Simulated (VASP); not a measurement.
# NbC (Niobocarbide): single point with PBEsol

NbC (Niobocarbide):

```
CELL_PARAMETERS angstrom
0.00000 2.21955 2.21955
2.21955 0.00000 2.21955
2.21955 2.21955 0.00000
ATOMIC_POSITIONS crystal
Nb 0.00000 0.00000 0.00000
C 0.50000 0.50000 0.50000
```

```
Program             : VASP 6.6.1
Task                : single point
Functional          : PBEsol
Potentials or basis : VASP PAW PBE potentials, release 64 (Nb_sv, C)
Cutoff              : 600 eV
k mesh              : 10 × 10 × 10
Occupations         : fermi-dirac, width 0.05 eV
Spin                : no spin polarisation
```

```yaml
Pressure: 1.7 GPa
```

Levels at points of the mesh, in eV from the Fermi level:
```
           k point  band 6  band 7  band 8  band 9  band 10  band 11  band 12  band 13
(0.00, 0.00, 0.00)   -1.30   -1.30   -1.30   -0.14    -0.14    -0.14     0.43     0.43
(0.50, 0.00, 0.00)   -7.65   -5.16   -5.16    2.29     2.29     3.76     5.86     9.27
(0.50, 0.50, 0.00)   -4.27   -3.78   -1.23   -1.23     2.13     3.43     3.43     6.84
```

Wall time 27 s on 1 thread of Intel(R) Xeon(R) Platinum 8375C CPU @ 2.90GHz (Ice Lake) (shared host), peak memory 0.17 GiB.

Caveat: the PAW data sets were made with another functional, which shifts forces and pressure a little.
